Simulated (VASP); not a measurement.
Write the native input for VASP 6.6.1 that does the following.

* Task: relaxation of cell and atoms
* Functional: PBE
* Potentials or basis: VASP PAW PBE potentials, release 64 (Cs_sv, As)
* Cutoff: 600 eV
* k mesh: 12 × 12 × 8
* Occupations: gaussian, width 0.1 eV
* Spin: no spin polarisation
* Dipole correction: no
* Further INCAR settings: ALGO = Normal; EDIFF = 1e-06; IBRION = 2; EDIFFG = -0.01; NSW = 100; ISIF = 3

The structure of CsAs2 lies in POSCAR:

```
CsAs2
1.0
    4.3546183635      0.0000000000      0.0000000000
   -2.1773091817      3.7712101265      0.0000000000
    0.0000000000      0.0000000000      6.1704925711
Cs As
1 2
Direct
    0.0000000000      0.0000000000      0.5000000000
    0.6666666667      0.3333333333      0.0674392730
    0.3333333333      0.6666666667      0.9325607270
```

The cell was generated, and may not be a known phase.

These files were run (other wordings do the same):

INCAR

```
PREC = Accurate ; ENCUT = 600
EDIFF = 1E-6 ; ISMEAR = 0
SIGMA = 0.1 ; LREAL = F
LASPH = T ; NELM = 60
ALGO = Normal ; ISIF = 3
LWAVE = F ; LCHARG = F
GGA = PE ; IBRION = 2
NSW = 100 ; EDIFFG = -0.01
```

KPOINTS

```
regular mesh
0
Gamma
  12 12 8
```

Potentials or basis: VASP PAW PBE potentials, release 64 (Cs_sv, As).

Launch:

```console
$ cat potpaw_PBE.64/Cs_sv/POTCAR potpaw_PBE.64/As/POTCAR > POTCAR
$ mpirun -np 1 vasp_std > vasp.out
```

Results of the run:

```yaml
Relaxed_volume: 34.77 Å³/atom
Relaxed_cell: a = 4.550 Å, b = 4.550 Å, c = 5.819 Å, α = 90.00°, β = 90.00°, γ = 120.00°
Space_group_after_relaxing_to_0.1_Å: P6/mmm (No. 191)
Energy_gained_by_relaxing: 68.6 meV/atom
Ionic_steps: 32
Pressure_after_relaxing: 0.0 GPa
Band_gap_on_the_k_mesh: zero (an odd number of electrons rules out a gap without spin polarisation)
```

Caveat: spin-orbit coupling is left out, which moves the levels of the heavy elements; an odd number of electrons without spin polarisation forces a metal; a magnetic or distorted state may lie lower.

It took 28 min on 1 thread of Intel(R) Xeon(R) Platinum 8488C (Sapphire Rapids), with other jobs on the host, peak memory 0.43 GiB.
